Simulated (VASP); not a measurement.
# Na (P6_3/mmc) in VASP: single point with PBEsol

Aim: the single point of Na with PBEsol.

All numbers are computed with VASP 6.6.1; they aren't measurements. Logs are shortened: lines on timing, memory, paths and dates and some standing lists are left out, and cuts for length are marked.

## Step 1: The cell of the first run

Symmetry: P6_3/mmc, No. 194, hexagonal system. Conventional cell: a = 4.036 Å, b = 4.036 Å, c = 6.600 Å, α = 90.00°, β = 90.00°, γ = 120.00°. Within 5.3 Å of Na (site symmetry -6m2) lie 12 Na at 4.04 Å.

This isn't the form of Na at room conditions, which is bcc.

## Step 2: Single point, PBEsol

Input file INCAR:

```
PREC = Accurate
ENCUT = 520
EDIFF = 1E-7
ISMEAR = 0
SIGMA = 0.1
LREAL = F
LASPH = T
NELM = 60
ALGO = Normal
ISIF = 2
LWAVE = F
LCHARG = F
GGA = PS
NBANDS = 14
```

Input file KPOINTS:

```
Automatic mesh
0
Gamma
  6 6 4
```

Input file POSCAR:

```
Na
1.0
    4.0356498560      0.0000000000      0.0000000000
   -2.0178249280      3.4949752961      0.0000000000
    0.0000000000      0.0000000000      6.6000344025
Na
2
Direct
    0.3333333333      0.6666666667      0.2500000000
    0.6666666667      0.3333333333      0.7500000000
```

Potentials or basis: VASP PAW PBE potentials, release 64 (Na_pv).

Started as:

```bash
$ cat potpaw_PBE.64/Na_pv/POTCAR > POTCAR
$ mpirun -np 1 vasp_std > vasp.out
```

OUTCAR:

```text
PREC = Accurate
   ENCUT = 520
   EDIFF = 1E-7
   ISMEAR = 0
   LREAL = F
   LASPH = T
   NELM = 60
   ISIF = 2
   GGA = PS

 ion  position               nearest neighbor table
   1  0.333  0.667  0.250-
   2  0.667  0.333  0.750-

  LATTYP: Found a hexagonal cell.
 ALAT       =     4.0356498560
 C/A-ratio  =     1.6354328641

  Lattice vectors:

 A1 = (   4.0356498560,   0.0000000000,   0.0000000000)
 A2 = (  -2.0178249280,   3.4949752961,   0.0000000000)
 A3 = (   0.0000000000,   0.0000000000,   6.6000344025)

Analysis of symmetry for initial positions (statically):
=====================================================================
 Subroutine PRICEL returns:
 Original cell was already a primitive cell.

 Routine SETGRP: Setting up the symmetry group for a
 hexagonal supercell.

 Subroutine GETGRP returns: Found 24 space group operations
 (whereof 12 operations were pure point group operations)
 out of a pool of 24 trial point group operations.

The static configuration has the point symmetry D_3d.
 The point group associated with its full space group is D_6h.

Analysis of symmetry for dynamics (positions and initial velocities):
=====================================================================
 Subroutine PRICEL returns:
 Original cell was already a primitive cell.

 Routine SETGRP: Setting up the symmetry group for a
 hexagonal supercell.

 Subroutine GETGRP returns: Found 24 space group operations
 (whereof 12 operations were pure point group operations)
 out of a pool of 24 trial point group operations.

The dynamic configuration has the point symmetry D_3d.
 The point group associated with its full space group is D_6h.

 Subroutine INISYM returns: Found 24 space group operations
 (whereof 12 operations are pure point group operations),
 and found     1 'primitive' translations

----------------------------------------------------------------------------------------

                                     Primitive cell

  volume of cell :      93.0902

  direct lattice vectors                    reciprocal lattice vectors
     4.035649856  0.000000000  0.000000000     0.247791567  0.143062528  0.000000000
    -2.017824928  3.494975296  0.000000000     0.000000000  0.286125055  0.000000000
     0.000000000  0.000000000  6.600034403     0.000000000  0.000000000  0.151514362

  length of vectors
     4.035649856  4.035649856  6.600034403     0.286125055  0.286125055  0.151514362

  position of ions in fractional coordinates (direct lattice)
     0.333333333  0.666666667  0.250000000
     0.666666667  0.333333333  0.750000000

  ion indices of the primitive-cell ions
   primitive index   ion index
                 1           1
                 2           2

----------------------------------------------------------------------------------------

 KPOINTS: Automatic mesh

Automatic generation of k-mesh.
 Grid dimensions read from file:
 generate k-points for:    6    6    4

 Generating k-lattice:

  Cartesian coordinates                     Fractional coordinates (reciprocal lattice)
     0.041298594  0.023843755  0.000000000     0.166666667  0.000000000  0.000000000
     0.000000000  0.047687509  0.000000000     0.000000000  0.166666667  0.000000000
     0.000000000  0.000000000  0.037878590     0.000000000  0.000000000  0.250000000

  Length of vectors
     0.047687509  0.047687509  0.037878590

  Shift w.r.t. Gamma in fractional coordinates (k-lattice)
     0.000000000  0.000000000  0.000000000

 Subroutine IBZKPT returns following result:
 ===========================================

 Found     21 irreducible k-points:

 Following reciprocal coordinates:
            Coordinates               Weight
  0.000000  0.000000  0.000000      1.000000
  0.166667  0.000000  0.000000      6.000000
  0.333333  0.000000  0.000000      6.000000
  0.500000  0.000000  0.000000      3.000000
  0.166667  0.166667  0.000000      6.000000
  0.333333  0.166667  0.000000     12.000000
[... 13 lines left out ...]
  0.333333  0.166667  0.500000     12.000000
  0.333333  0.333333  0.500000      2.000000
   k-points           NKPTS =     21   k-points in BZ     NKDIM =     21   number of bands    NBANDS=     14
   number of dos      NEDOS =    301   number of ions     NIONS =      2
   total plane-waves  NPLWV =  45000
   dimension x,y,z NGX =    30 NGY =   30 NGZ =   50
   dimension x,y,z NGXF=    60 NGYF=   60 NGZF=  100
   ions per type =               2
   NGX,Y,Z   is equivalent  to a cutoff of  12.36, 12.36, 12.59 a.u.
   NGXF,Y,Z  is equivalent  to a cutoff of  24.72, 24.72, 25.19 a.u.
 SYSTEM =  unknown system
   PREC   = accura    normal or accurate (medium, high low for compatibility)
   ISTART =      0    job   : 0-new  1-cont  2-samecut
   ICHARG =      2    charge: 1-file 2-atom 10-const
   ISPIN  =      1    spin polarized calculation?
   LNONCOLLINEAR =      F non collinear calculations
   LSORBIT =      F    spin-orbit coupling
   LASPH  =      T    aspherical Exc in radial PAW
   ENCUT  =  520.0 eV  38.22 Ry    6.18 a.u.   7.50  7.50 12.27*2*pi/ulx,y,z
   NELM   =     60;   NELMIN=  2; NELMDL= -5     # of ELM steps
   EDIFF  = 0.1E-06   stopping-criterion for ELM
   LREAL  =      F    real-space projection
   EDIFFG = 0.1E-05   stopping-criterion for IOM
   NSW    =      0    number of steps for IOM
   IBRION =     -1    ionic relax: 0-MD 1-quasi-New 2-CG
   NFREE  =      0    steps in history (QN), initial steepest desc. (CG)
   ISIF   =      2    stress and relaxation
   ISYM   =      2    0-nonsym 1-usesym 2-fastsym
   POTIM  = 0.5000    time-step for ionic-motion
   TEBEG  =    0.0;   TEEND  =   0.0 temperature during run
   PSTRESS=    0.0 pullay stress
   NELECT =      14.0000    total number of electrons
   NUPDOWN=      -1.0000    fix difference up-down
   EMIN   =  10.00;   EMAX   =-10.00  energy-range for DOS
   EFERMI =   0.00;   METHOD = LEGACY
   ISMEAR =     0;   SIGMA  =   0.10  broadening in eV -4-tet -1-fermi 0-gaus
   EFERMI_NEDOS =   21; number of points for ismear=-14 and -15
   IALGO  =     38    algorithm
   IMIX   =      4    mixing-type and parameters
     AMIX     =   0.40;   BMIX     =  1.00
     AMIX_MAG =   1.60;   BMIX_MAG =  1.00
  volume/ion in A,a.u.               =      46.55       314.10
  Fermi-wavevector in a.u.,A,eV,Ry     =   0.870595  1.645186 10.312344  0.757936
  Thomas-Fermi vector in A             =   1.989583
   LORBIT       =      0    0 simple, 1 ext, 2 COOP (PROOUT), +10 PAW based schemes
   GGA     = PS    functional components
   LHFCALC =     F    Hartree Fock is set to
   AEXX    =    0.0000 exact exchange contribution
   IVDW    =     0    specifies the selected vdW correction
   LEPSILON=     F    determine dielectric tensor
   LRPA    =     F    only Hartree local field effects (RPA)
 non-spin polarized calculation
 Gauss-broadening in eV      SIGMA  =   0.10
  energy-cutoff  :      520.00
  volume of cell :       93.09
 maximum number of plane-waves:      2539
 NGX is ok and might be reduce to    30
   NGX = 15   NGY = 15   NGZ = 25

 number of electron      13.9999997 magnetization

 Free energy of the ion-electron system (eV)
  ---------------------------------------------------
  ext. energy  EPLUGINS =         0.00000000
  ---------------------------------------------------
  free energy    TOTEN  =        -2.71183926 eV

  energy without entropy =       -2.70970486  energy(sigma->0) =       -2.71077206

 E-fermi :  -0.3436     XC(G=0):  -5.9325

 val. band max:       -0.4658699531   @ k =   0.3333   0.1667   0.2500
 cond. band min:      -0.1132962195   @ k =   0.1667   0.1667   0.2500
 fundamental gap:      0.3525737336
 Fermi energy:        -0.3436449506

 k-point     1 :       0.0000    0.0000    0.0000
  band No.  band energies     occupation
      1     -25.2695      2.00000
      2     -25.2563      2.00000
      3     -25.2563      2.00000
      4     -25.2546      2.00000
      5     -25.2541      2.00000
      6     -25.2541      2.00000
      7      -3.0929      2.00000
      8       0.2641      0.00000
      9       0.4809      0.00000
     10       8.5150      0.00000
     11       8.5150      0.00000
     12       8.6302      0.00000
     13       8.6302      0.00000
     14       8.9862      0.00000

 k-point     2 :       0.1667    0.0000    0.0000
  band No.  band energies     occupation
      1     -25.2682      2.00000
      2     -25.2591      2.00000
      3     -25.2572      2.00000
      4     -25.2570      2.00000
      5     -25.2551      2.00000
      6     -25.2547      2.00000
      7      -2.7425      2.00000
      8       0.5857      0.00000
      9       0.8254      0.00000
     10       5.3192      0.00000
     11       7.0542      0.00000
     12       7.3569      0.00000
     13       8.3661      0.00000
     14       8.9369      0.00000

 k-point     3 :       0.3333    0.0000    0.0000
  band No.  band energies     occupation
      1     -25.2652      2.00000
      2     -25.2649      2.00000
      3     -25.2628      2.00000
      4     -25.2590      2.00000
      5     -25.2567      2.00000
      6     -25.2558      2.00000
      7      -1.7027      2.00000
      8       1.5527      0.00000
      9       1.7357      0.00000
     10       2.5005      0.00000
     11       5.4490      0.00000
     12       5.5862      0.00000
     13       6.1441      0.00000
     14       7.0289      0.00000

 k-point     4 :       0.5000    0.0000    0.0000
  band No.  band energies     occupation
      1     -25.2678      2.00000
      2     -25.2656      2.00000
      3     -25.2630      2.00000
      4     -25.2598      2.00000
      5     -25.2582      2.00000
      6     -25.2564      2.00000
      7      -0.0159      0.00000
      8       0.0034      0.00000
      9       3.1108      0.00000
     10       3.2350      0.00000
     11       3.4221      0.00000
     12       3.6714      0.00000
     13       5.8415      0.00000
     14       6.5132      0.00000

 k-point     5 :       0.1667    0.1667    0.0000
  band No.  band energies     occupation
      1     -25.2661      2.00000
      2     -25.2624      2.00000
      3     -25.2619      2.00000
      4     -25.2583      2.00000
      5     -25.2563      2.00000
      6     -25.2562      2.00000
      7      -2.0475      2.00000
      8       1.2300      0.00000
      9       1.4881      0.00000
     10       3.9122      0.00000
     11       4.1573      0.00000
[... 225 lines left out ...]
 k-point    19 :       0.1667    0.1667    0.5000
  band No.  band energies     occupation
      1     -25.2646      2.00000
      2     -25.2646      2.00000
      3     -25.2588      2.00000
      4     -25.2588      2.00000
      5     -25.2571      2.00000
      6     -25.2571      2.00000
      7      -1.1804      2.00000
      8      -1.1804      2.00000
      9       4.5690      0.00000
     10       4.5690      0.00000
     11       4.8450      0.00000
     12       4.8450      0.00000
     13       5.8737      0.00000
     14       5.8737      0.00000

 k-point    20 :       0.3333    0.1667    0.5000
  band No.  band energies     occupation
      1     -25.2673      2.00000
      2     -25.2673      2.00000
      3     -25.2605      2.00000
      4     -25.2605      2.00000
      5     -25.2576      2.00000
      6     -25.2576      2.00000
      7       0.1666      0.00000
      8       0.1666      0.00000
      9       2.1824      0.00000
     10       2.1824      0.00000
     11       4.1918      0.00000
     12       4.1918      0.00000
     13       6.9314      0.00000
     14       6.9314      0.00000

 k-point    21 :       0.3333    0.3333    0.5000
  band No.  band energies     occupation
      1     -25.2663      2.00000
      2     -25.2663      2.00000
      3     -25.2632      2.00000
      4     -25.2632      2.00000
      5     -25.2574      2.00000
      6     -25.2574      2.00000
      7       1.5658      0.00000
      8       1.5658      0.00000
      9       1.7695      0.00000
     10       1.7695      0.00000
     11       2.2677      0.00000
     12       2.2677      0.00000
     13       8.3608      0.00000
     14       8.3614      0.00000

------------------------ aborting loop because EDIFF is reached ----------------------------------------

  FORCE on cell =-STRESS in cart. coord.  units (eV):
  Direction    XX          YY          ZZ          XY          YZ          ZX
  --------------------------------------------------------------------------------------
  -------------------------------------------------------------------------------------
  Total       -0.6161360     -0.6161360     -0.9504883     -0.0000000     -0.0000000      0.0000000
  in kB      -10.6043336    -10.6043336    -16.3588803     -0.0000000     -0.0000000      0.0000000
  external PRESSURE =     -12.5225159 kB  Pullay stress =       0.0000000 kB

 VOLUME and BASIS-vectors are now :
 -----------------------------------------------------------------------------
  energy-cutoff  :      520.00
  volume of cell :       93.09
      direct lattice vectors                 reciprocal lattice vectors
     4.035649856  0.000000000  0.000000000     0.247791567  0.143062528  0.000000000
    -2.017824928  3.494975296  0.000000000     0.000000000  0.286125055  0.000000000
     0.000000000  0.000000000  6.600034403     0.000000000  0.000000000  0.151514362

 POSITION                                       TOTAL-FORCE (eV/Angst)
 -----------------------------------------------------------------------------------
     -0.00000      2.32998      1.65001        -0.000000      0.000000      0.000000
      2.01782      1.16499      4.95003         0.000000      0.000000      0.000000
 -----------------------------------------------------------------------------------
    total drift:                                0.000000     -0.000000      0.000000

  FREE ENERGIE OF THE ION-ELECTRON SYSTEM (eV)
  ---------------------------------------------------
  free  energy   TOTEN  =        -2.7118392562 eV

  energy  without entropy=       -2.7097048589  energy(sigma->0) =       -2.71077206
```

Wall time 13 s (1 thread of Intel Xeon Platinum 8488C (Sapphire Rapids), shared host); peak memory 0.19 GiB.

What came out:

* Free energy: -2.7118 eV
* Pressure: -1.3 GPa
* Band gap on the k mesh: zero (bands 7 and 8 overlap by 3.78 eV)

Levels at points of the mesh, in eV from the Fermi level:
```csv
k point,band 5,band 6,band 7,band 8,band 9,band 10
"(0.00, 0.00, 0.00)",-24.91,-24.91,-2.75,0.61,0.82,8.86
"(0.50, 0.00, 0.00)",-24.91,-24.91,0.33,0.35,3.45,3.58
"(0.00, 0.00, 0.50)",-24.91,-24.91,-1.87,-1.87,4.87,4.87
"(0.50, 0.00, 0.50)",-24.91,-24.91,1.03,1.03,1.36,1.36
```

Caveat: the PAW data sets were made with another functional, which shifts forces and pressure a little.

The gap in the log of VASP goes by the Fermi energy; the results here count the filled bands.